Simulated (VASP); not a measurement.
# Li2B3 in VASP: further runs

Li2B3 is run at these levels: PBE; tasks: single point, relaxation of cell and atoms.

Program: VASP 6.6.1. These are calculated values, not measurements. Logs are shortened: lines on timing, memory, paths and dates and some standing lists are left out, and cuts for length are marked.

## (1) The cell of the first run

It takes space group P4/mmm (No. 123, tetragonal). The conventional cell has a = 3.404 Å, b = 3.404 Å, c = 4.273 Å, α = 90.00°, β = 90.00°, γ = 90.00°. Li (site symmetry mmm) has 6 B at 2.14 to 2.73 Å and 4 Li at 2.41 Å within 2.8 Å. B (site symmetry 4/mmm) has 4 B at 1.70 Å within 2.3 Å. Within 2.3 Å of B (site symmetry mmm) lie 2 B at 1.70 Å and 2 Li at 2.14 Å.

The cell was generated, and may not be a known phase.

## (2) Single point, PBE

File INCAR:

```
  PREC = Accurate
  ENCUT = 750
  EDIFF = 1E-6
  ISMEAR = 0
  SIGMA = 0.2
  LREAL = F
  LASPH = T
  NELM = 120
  ALGO = Normal
  ISIF = 2
  LWAVE = F
  LCHARG = F
  GGA = PE
  NBANDS = 16
  GGA_COMPAT = F
```

File KPOINTS:

```
Automatic mesh
0
Gamma
  4 4 5
```

File POSCAR:

```
Li2B3
1.0
    3.4036171638      0.0000000000      0.0000000000
    0.0000000000      3.4036171638      0.0000000000
    0.0000000000      0.0000000000      4.2728287122
Li B
2 3
Direct
    0.0000000000      0.5000000000      0.5000000000
    0.5000000000      0.0000000000      0.5000000000
    0.5000000000      0.5000000000      0.0000000000
    0.0000000000      0.5000000000      0.0000000000
    0.5000000000      0.0000000000      0.0000000000
```

Potentials or basis: VASP PAW PBE potentials, release 64 (Li_sv, B).

Run with:

```bash
> cat potpaw_PBE.64/Li_sv/POTCAR potpaw_PBE.64/B/POTCAR > POTCAR
> mpirun -np 1 vasp_std > vasp.out
```

OUTCAR:

```text
PREC = Accurate
   ENCUT = 750
   EDIFF = 1E-6
   ISMEAR = 0
   LREAL = F
   LASPH = T
   NELM = 120
   ISIF = 2
   GGA = PE

 ion  position               nearest neighbor table
   1  0.000  0.500  0.500-   4 2.14   4 2.14   2 2.41   2 2.41   2 2.41   2 2.41
   2  0.500  0.000  0.500-   5 2.14   5 2.14   1 2.41   1 2.41   1 2.41   1 2.41
   3  0.500  0.500  0.000-   4 1.70   5 1.70   5 1.70   4 1.70
   4  0.000  0.500  0.000-   3 1.70   3 1.70   1 2.14   1 2.14
   5  0.500  0.000  0.000-   3 1.70   3 1.70   2 2.14   2 2.14

  LATTYP: Found a simple tetragonal cell.
 ALAT       =     3.4036171638
 C/A-ratio  =     1.2553787652

  Lattice vectors:

 A1 = (   3.4036171638,   0.0000000000,   0.0000000000)
 A2 = (   0.0000000000,   3.4036171638,   0.0000000000)
 A3 = (   0.0000000000,   0.0000000000,   4.2728287122)

Analysis of symmetry for initial positions (statically):
=====================================================================
 Subroutine PRICEL returns:
 Original cell was already a primitive cell.

 Routine SETGRP: Setting up the symmetry group for a
 simple tetragonal supercell.

 Subroutine GETGRP returns: Found 16 space group operations
 (whereof 16 operations were pure point group operations)
 out of a pool of 16 trial point group operations.

The static configuration has the point symmetry D_4h.

Analysis of symmetry for dynamics (positions and initial velocities):
=====================================================================
 Subroutine PRICEL returns:
 Original cell was already a primitive cell.

 Routine SETGRP: Setting up the symmetry group for a
 simple tetragonal supercell.

 Subroutine GETGRP returns: Found 16 space group operations
 (whereof 16 operations were pure point group operations)
 out of a pool of 16 trial point group operations.

The dynamic configuration has the point symmetry D_4h.

 Subroutine INISYM returns: Found 16 space group operations
 (whereof 16 operations are pure point group operations),
 and found     1 'primitive' translations

----------------------------------------------------------------------------------------

                                     Primitive cell

  volume of cell :      49.4991

  direct lattice vectors                    reciprocal lattice vectors
     3.403617164  0.000000000  0.000000000     0.293805076  0.000000000  0.000000000
     0.000000000  3.403617164  0.000000000     0.000000000  0.293805076  0.000000000
     0.000000000  0.000000000  4.272828712     0.000000000  0.000000000  0.234036997

  length of vectors
     3.403617164  3.403617164  4.272828712     0.293805076  0.293805076  0.234036997

  position of ions in fractional coordinates (direct lattice)
     0.000000000  0.500000000  0.500000000
     0.500000000  0.000000000  0.500000000
     0.500000000  0.500000000  0.000000000
     0.000000000  0.500000000  0.000000000
     0.500000000  0.000000000  0.000000000

  ion indices of the primitive-cell ions
   primitive index   ion index
                 1           1
                 2           2
                 3           3
                 4           4
                 5           5

----------------------------------------------------------------------------------------

 KPOINTS: Automatic mesh

Automatic generation of k-mesh.
 Grid dimensions read from file:
 generate k-points for:    4    4    5

 Generating k-lattice:

  Cartesian coordinates                     Fractional coordinates (reciprocal lattice)
     0.073451269  0.000000000  0.000000000     0.250000000  0.000000000  0.000000000
     0.000000000  0.073451269  0.000000000     0.000000000  0.250000000  0.000000000
     0.000000000  0.000000000  0.046807399     0.000000000  0.000000000  0.200000000

  Length of vectors
     0.073451269  0.073451269  0.046807399

  Shift w.r.t. Gamma in fractional coordinates (k-lattice)
     0.000000000  0.000000000  0.000000000

 Subroutine IBZKPT returns following result:
 ===========================================

 Found     18 irreducible k-points:

 Following reciprocal coordinates:
            Coordinates               Weight
  0.000000  0.000000  0.000000      1.000000
  0.250000  0.000000  0.000000      4.000000
  0.500000  0.000000  0.000000      2.000000
  0.250000  0.250000  0.000000      4.000000
  0.500000  0.250000  0.000000      4.000000
  0.500000  0.500000  0.000000      1.000000
[... 10 lines left out ...]
  0.500000  0.250000  0.400000      8.000000
  0.500000  0.500000  0.400000      2.000000
   k-points           NKPTS =     18   k-points in BZ     NKDIM =     18   number of bands    NBANDS=     16
   number of dos      NEDOS =    301   number of ions     NIONS =      5
   total plane-waves  NPLWV =  36000
   dimension x,y,z NGX =    30 NGY =   30 NGZ =   40
   dimension x,y,z NGXF=    60 NGYF=   60 NGZF=   80
   ions per type =               2   3
   NGX,Y,Z   is equivalent  to a cutoff of  14.65, 14.65, 15.56 a.u.
   NGXF,Y,Z  is equivalent  to a cutoff of  29.31, 29.31, 31.13 a.u.
 SYSTEM =  unknown system
   PREC   = accura    normal or accurate (medium, high low for compatibility)
   ISTART =      0    job   : 0-new  1-cont  2-samecut
   ICHARG =      2    charge: 1-file 2-atom 10-const
   ISPIN  =      1    spin polarized calculation?
   LNONCOLLINEAR =      F non collinear calculations
   LSORBIT =      F    spin-orbit coupling
   LASPH  =      T    aspherical Exc in radial PAW
   ENCUT  =  750.0 eV  55.12 Ry    7.42 a.u.   7.60  7.60  9.54*2*pi/ulx,y,z
   NELM   =    120;   NELMIN=  2; NELMDL= -5     # of ELM steps
   EDIFF  = 0.1E-05   stopping-criterion for ELM
   LREAL  =      F    real-space projection
   EDIFFG = 0.1E-04   stopping-criterion for IOM
   NSW    =      0    number of steps for IOM
   IBRION =     -1    ionic relax: 0-MD 1-quasi-New 2-CG
   NFREE  =      0    steps in history (QN), initial steepest desc. (CG)
   ISIF   =      2    stress and relaxation
   ISYM   =      2    0-nonsym 1-usesym 2-fastsym
   POTIM  = 0.5000    time-step for ionic-motion
   TEBEG  =    0.0;   TEEND  =   0.0 temperature during run
   PSTRESS=    0.0 pullay stress
   NELECT =      15.0000    total number of electrons
   NUPDOWN=      -1.0000    fix difference up-down
   EMIN   =  10.00;   EMAX   =-10.00  energy-range for DOS
   EFERMI =   0.00;   METHOD = LEGACY
   ISMEAR =     0;   SIGMA  =   0.20  broadening in eV -4-tet -1-fermi 0-gaus
   EFERMI_NEDOS =   21; number of points for ismear=-14 and -15
   IALGO  =     38    algorithm
   IMIX   =      4    mixing-type and parameters
     AMIX     =   0.40;   BMIX     =  1.00
     AMIX_MAG =   1.60;   BMIX_MAG =  1.00
  volume/ion in A,a.u.               =       9.90        66.81
  Fermi-wavevector in a.u.,A,eV,Ry     =   1.099612  2.077966 16.451449  1.209147
  Thomas-Fermi vector in A             =   2.236010
   LORBIT       =      0    0 simple, 1 ext, 2 COOP (PROOUT), +10 PAW based schemes
   GGA     = PE    functional components
   LHFCALC =     F    Hartree Fock is set to
   AEXX    =    0.0000 exact exchange contribution
   IVDW    =     0    specifies the selected vdW correction
   LEPSILON=     F    determine dielectric tensor
   LRPA    =     F    only Hartree local field effects (RPA)
 non-spin polarized calculation
 Gauss-broadening in eV      SIGMA  =   0.20
  energy-cutoff  :      750.00
  volume of cell :       49.50
 maximum number of plane-waves:      2339
   NGX = 15   NGY = 15   NGZ = 19

 number of electron      15.0000007 magnetization

 Free energy of the ion-electron system (eV)
  ---------------------------------------------------
  ext. energy  EPLUGINS =         0.00000000
  ---------------------------------------------------
  free energy    TOTEN  =       -20.38390022 eV

  energy without entropy =      -20.34705288  energy(sigma->0) =      -20.36547655

 E-fermi :   4.7182     XC(G=0):  -9.7732

 val. band max:        4.6793819438   @ k =   0.2500   0.0000   0.0000
 cond. band min:       4.8383099088   @ k =   0.2500   0.2500   0.0000
 fundamental gap:      0.1589279650
 Fermi energy:         4.7182313524

 k-point     1 :       0.0000    0.0000    0.0000
  band No.  band energies     occupation
      1     -42.5785      2.00000
      2     -42.4372      2.00000
      3      -8.3781      2.00000
      4      -1.1781      2.00000
      5      -1.1781      2.00000
      6      -1.1537      2.00000
[... 8 lines left out ...]
     15      11.2152      0.00000
     16      15.2616      0.00000

 k-point     2 :       0.2500    0.0000    0.0000
  band No.  band energies     occupation
      1     -42.5570      2.00000
      2     -42.4570      2.00000
      3      -7.8420      2.00000
      4      -3.1100      2.00000
      5      -0.7451      2.00000
      6      -0.4664      2.00000
[... 8 lines left out ...]
     15      11.6875      0.00000
     16      16.0183      0.00000

 k-point     3 :       0.5000    0.0000    0.0000
  band No.  band energies     occupation
      1     -42.5062      2.00000
      2     -42.5061      2.00000
      3      -6.8236      2.00000
      4      -5.0300      2.00000
      5      -0.1785      2.00000
      6       0.8931      2.00000
[... 8 lines left out ...]
     15      14.3072      0.00000
     16      14.5206      0.00000

 k-point     4 :       0.2500    0.2500    0.0000
  band No.  band energies     occupation
      1     -42.5414      2.00000
      2     -42.4708      2.00000
      3      -7.3164      2.00000
      4      -2.6418      2.00000
      5      -2.5844      2.00000
      6       0.2266      2.00000
[... 8 lines left out ...]
     15      12.0770      0.00000
     16      14.9455      0.00000
[... 210 lines left out ...]
 k-point    16 :       0.2500    0.2500    0.4000
  band No.  band energies     occupation
      1     -42.5414      2.00000
      2     -42.4708      2.00000
      3      -7.2399      2.00000
      4      -2.6638      2.00000
      5      -2.4220      2.00000
      6      -0.6371      2.00000
[... 8 lines left out ...]
     15      12.5517      0.00000
     16      13.4247      0.00000

 k-point    17 :       0.5000    0.2500    0.4000
  band No.  band energies     occupation
      1     -42.5052      2.00000
      2     -42.5051      2.00000
      3      -6.2190      2.00000
      4      -4.4410      2.00000
      5      -1.8383      2.00000
      6       0.5624      2.00000
[... 8 lines left out ...]
     15      14.1516      0.00000
     16      14.7864      0.00000

 k-point    18 :       0.5000    0.5000    0.4000
  band No.  band energies     occupation
      1     -42.5042      2.00000
      2     -42.5042      2.00000
      3      -5.2562      2.00000
      4      -3.6038      2.00000
      5      -3.6038      2.00000
      6       0.1468      2.00000
[... 8 lines left out ...]
     15      13.2221      0.00000
     16      16.1709      0.00000

------------------------ aborting loop because EDIFF is reached ----------------------------------------

  FORCE on cell =-STRESS in cart. coord.  units (eV):
  Direction    XX          YY          ZZ          XY          YZ          ZX
  --------------------------------------------------------------------------------------
  -------------------------------------------------------------------------------------
  Total       -0.0533295     -0.0533295      0.0275336      0.0000000      0.0000000      0.0000000
  in kB       -1.7261590     -1.7261590      0.8912015      0.0000000      0.0000000      0.0000000
  external PRESSURE =      -0.8537055 kB  Pullay stress =       0.0000000 kB

 VOLUME and BASIS-vectors are now :
 -----------------------------------------------------------------------------
  energy-cutoff  :      750.00
  volume of cell :       49.50
      direct lattice vectors                 reciprocal lattice vectors
     3.403617164  0.000000000  0.000000000     0.293805076  0.000000000  0.000000000
     0.000000000  3.403617164  0.000000000     0.000000000  0.293805076  0.000000000
     0.000000000  0.000000000  4.272828712     0.000000000  0.000000000  0.234036997

 POSITION                                       TOTAL-FORCE (eV/Angst)
 -----------------------------------------------------------------------------------
      0.00000      1.70181      2.13641         0.000000      0.000000      0.000000
      1.70181      0.00000      2.13641         0.000000      0.000000      0.000000
      1.70181      1.70181      0.00000         0.000000      0.000000      0.000000
      0.00000      1.70181      0.00000         0.000000      0.000000      0.000000
      1.70181      0.00000      0.00000         0.000000      0.000000      0.000000
 -----------------------------------------------------------------------------------
    total drift:                                0.000000      0.000000      0.000000

  FREE ENERGIE OF THE ION-ELECTRON SYSTEM (eV)
  ---------------------------------------------------
  free  energy   TOTEN  =       -20.3839002207 eV

  energy  without entropy=      -20.3470528802  energy(sigma->0) =      -20.36547655
```

Run time: 24 s. Hardware: 1 thread of AMD EPYC 7R13, shared host; peak memory 0.18 GiB.

Results:

- Free energy: -20.3839 eV
- Pressure: -0.1 GPa
- Band gap on the k mesh: zero (an odd number of electrons rules out a gap without spin polarisation)

Stress tensor (GPa, compression positive):
```
-0.17  0.00  0.00
 0.00 -0.17  0.00
 0.00  0.00  0.09
```

Levels at points of the mesh, in eV from the Fermi level:
```csv
k point,band 4,band 5,band 6,band 7,band 8,band 9,band 10,band 11
"(0.00, 0.00, 0.00)",-5.90,-5.90,-5.87,-1.13,0.15,1.97,2.31,4.21
"(0.50, 0.00, 0.00)",-9.75,-4.90,-3.83,-1.90,0.88,0.90,0.92,1.46
"(0.50, 0.50, 0.00)",-8.25,-8.25,-5.13,-1.08,-1.08,-0.54,1.22,2.29
```

Caveat: the k points lie up to 0.46 Å⁻¹ apart, too coarse for converged energies and pressures of a metal; an odd number of electrons without spin polarisation forces a metal; a magnetic or distorted state may lie lower.

## (3) Relaxation of cell and atoms, PBE

This run uses another cell than the first one, of 9.76 Å³/atom.

File INCAR:

```
SYSTEM = Li2B3
PREC = Accurate
ENCUT = 750
EDIFF = 1E-7
ISMEAR = 0
SIGMA = 0.2
LREAL = .FALSE.
LASPH = .TRUE.
NELM = 120
ALGO = Normal
ISIF = 3
LWAVE = .FALSE.
LCHARG = .FALSE.
GGA = PE
IBRION = 2
NSW = 36
EDIFFG = -0.08
GGA_COMPAT = .FALSE.
NELMIN = 4
```

File KPOINTS:

```
regular mesh
0
G
  4 4 5
  0 0 0
```

POSCAR: that of step 2 with these lines changed.

```diff
@@ -2,5 +2,5 @@
 1.0
-    3.4036171638      0.0000000000      0.0000000000
-    0.0000000000      3.4036171638      0.0000000000
-    0.0000000000      0.0000000000      4.2728287122
+    3.7237986000      0.0000000000      0.0000000000
+    0.0000000000      3.7237986000      0.0000000000
+    0.0000000000      0.0000000000      3.5207488000
 Li B
```

Potentials or basis: VASP PAW PBE potentials, release 64 (Li_sv, B).

Run with:

```bash
> cat potpaw_PBE.64/Li_sv/POTCAR potpaw_PBE.64/B/POTCAR > POTCAR
> mpirun -np 1 vasp_std > vasp.out
```

Wall time 68 s (1 thread of Intel Xeon (Emerald Rapids), shared host); peak memory 0.19 GiB.

Results (log left out):

| Item | Value |
| --- | --- |
| Free energy | -20.3764 eV |
| Relaxed volume | 10.03 Å³/atom |
| Relaxed cell | a = 3.417 Å, b = 3.417 Å, c = 4.294 Å, α = 90.00°, β = 90.00°, γ = 90.00° |
| Space group after relaxing (to 0.1 Å) | P4/mmm (No. 123) |
| Energy gained by relaxing | 558.5 meV/atom |
| Ionic steps | 4 |
| Pressure after relaxing | -0.9 GPa |
| Band gap on the k mesh | zero (an odd number of electrons rules out a gap without spin polarisation) |

The path:
| step | energy change (eV) | largest force (eV/Å) | pressure (GPa) | volume (Å³) |
| --- | --- | --- | --- | --- |
| 1 | 0.0000 | 0.0000 | 8.56 | 48.82 |
| 2 | -2.7828 | 0.0000 | -2.20 | 51.17 |
| 3 | -2.7827 | 0.0000 | -2.20 | 51.16 |
| 4 | -2.7927 | 0.0000 | -0.86 | 50.14 |

Final structure:
```
CELL_PARAMETERS angstrom
3.41704 0.00000 0.00000
0.00000 3.41704 0.00000
0.00000 0.00000 4.29432
ATOMIC_POSITIONS crystal
Li 0.00000 0.50000 0.50000
Li 0.50000 0.00000 0.50000
B 0.50000 0.50000 0.00000
B 0.00000 0.50000 0.00000
B 0.50000 0.00000 0.00000
```

Levels at points of the mesh, in eV from the Fermi level:
```tsv
k point	band 3	band 4	band 5	band 6	band 7	band 8	band 9	band 10	band 11
(0.00, 0.00, 0.00)	-13.00	-5.82	-5.82	-5.80	-1.17	0.12	1.98	2.30	4.19
(0.50, 0.00, 0.00)	-11.46	-9.67	-4.83	-3.77	-1.86	0.86	0.91	0.92	1.45
(0.50, 0.50, 0.00)	-10.11	-8.19	-8.19	-5.04	-1.05	-1.05	-0.51	1.22	2.28
```

Caveat: the k points lie up to 0.46 Å⁻¹ apart in the final cell, too coarse for converged energies and pressures of a metal; a cell axis changed by over 15 % at a fixed basis, so the end point is rough; an odd number of electrons without spin polarisation forces a metal; a magnetic or distorted state may lie lower.

[end of part 1 of 2]

The gap in the log of VASP goes by the Fermi energy; the results here count the filled bands.